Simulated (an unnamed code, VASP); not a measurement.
# AgI: VASP beside the unnamed code

```
CELL_PARAMETERS angstrom
4.52797 0.00000 0.00000
-2.26398 3.92133 0.00000
0.00000 0.00000 7.41837
ATOMIC_POSITIONS crystal
I 0.33333 0.66667 0.50000
I 0.66667 0.33333 0.00000
Ag 0.33333 0.66667 0.13000
Ag 0.66667 0.33333 0.63000
```

Change from the starting cell: volume scaled by 0.96.

Alike in both runs: task single point; functional PBEsol; k mesh 7 × 7 × 4; occupations fermi-dirac, width 0.05 eV; no spin polarisation.

|  | VASP | unnamed code |
| --- | --- | --- |
| version | VASP 6.6.1 | unnamed code |
| potentials or method | VASP PAW PBE potentials, release 64 (I, Ag), cutoff 500 eV | all-electron LAPW, scalar-relativistic |

|  | VASP | unnamed code | unnamed code less VASP |
| --- | --- | --- | --- |
| gap on the k mesh at the Fermi level (eV) | 1.24 | 1.24 | -0.004 |
| least direct gap on the mesh (eV) | 1.24 | 1.24 | -0.004 |
| pressure (GPa) | 0.6 | 0.7 | +0.06 |
| traceless stress, the component that is largest in VASP (GPa) | 0.44 | 0.44 | +0.004 |
| rms of the force components (eV/Å) | 0.054 | 0.054 | +0.0005 |

VASP's potentials were made for PBE, not for PBEsol. Atom by atom the forces differ by 0.001 eV/Å (rms over components). The unnamed code ran all-electron here, and VASP with PAW potentials.

Spin-orbit coupling is off throughout.

Time and hardware:

- unnamed code: 39 s of wall time on 2 threads of an Arm Neoverse V2, started by `dft run input.yaml --threads 2 --pin off --max-ram 8192MiB --backend cpu --events-out ev --progress --plain --runs-dir out`.

Each time is that of a single run on a host shared with other jobs, which can slow it. A time includes anything else that the run computed. The unnamed code was a development build.
